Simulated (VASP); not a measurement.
Wanted: the native input for a VASP 6.6.1 run.

- Task: relaxation of cell and atoms
- Functional: PBE
- Potentials or basis: VASP PAW PBE potentials, release 64 (B, As)
- Cutoff: 500 eV
- k mesh: 10 × 10 × 10
- Occupations: gaussian, width 0.02 eV
- Spin: no spin polarisation
- Dipole correction: no
- Further INCAR settings: ALGO = Normal; EDIFF = 1e-07; IBRION = 2; EDIFFG = -0.002; NSW = 100; ISIF = 3

The structure of BAs lies in POSCAR:

```
BAs
1.0
    0.0000000000      2.3885000000      2.3885000000
    2.3885000000      0.0000000000      2.3885000000
    2.3885000000      2.3885000000      0.0000000000
B As
1 1
Direct
    0.0000000000      0.0000000000      0.0000000000
    0.2500000000      0.2500000000      0.2500000000
```

These files were run (other wordings do the same):

INCAR

```
PREC     = Accurate       # precision mode
ENCUT    = 500            # plane-wave cutoff, eV
EDIFF    = 1E-7           # SCF threshold, eV
ISMEAR   = 0              # smearing method
SIGMA    = 0.02           # smearing width, eV
LREAL    = F              # projectors in reciprocal space
LASPH    = T              # aspherical terms in the spheres
NELM     = 120            # most SCF steps
ALGO     = Normal         # electronic algorithm
ISIF     = 3              # what is computed and relaxed
LWAVE    = F              # write WAVECAR
LCHARG   = F              # write CHGCAR
GGA      = PE             # functional
IBRION   = 2              # ionic algorithm
NSW      = 100            # ionic steps
EDIFFG   = -0.002         # ionic threshold
GGA_COMPAT= F            
NELMIN   = 4
```

KPOINTS

```
Automatic mesh
0
Gamma
  10 10 10
```

Potentials or basis: VASP PAW PBE potentials, release 64 (B, As).

The run is started by

```bash
$ cat potpaw_PBE.64/B/POTCAR potpaw_PBE.64/As/POTCAR > POTCAR
$ mpirun -np 1 vasp_std > vasp.out
```

It gave:

```yaml
Relaxed_volume: 13.97 Å³/atom
Relaxed_cell: a = 3.406 Å, b = 3.406 Å, c = 3.406 Å, α = 60.00°, β = 60.00°, γ = 60.00°
Space_group_after_relaxing_to_0.1_Å: F-43m (No. 216)
Energy_gained_by_relaxing: 3.6 meV/atom
Ionic_steps: 3
Pressure_after_relaxing: 0.0 GPa
Band_gap_on_the_k_mesh: 1.20 eV (least direct gap 3.25 eV)
```

It took 26 s on 1 thread of Intel Xeon 8481C, on a shared host, peak memory 0.17 GiB.
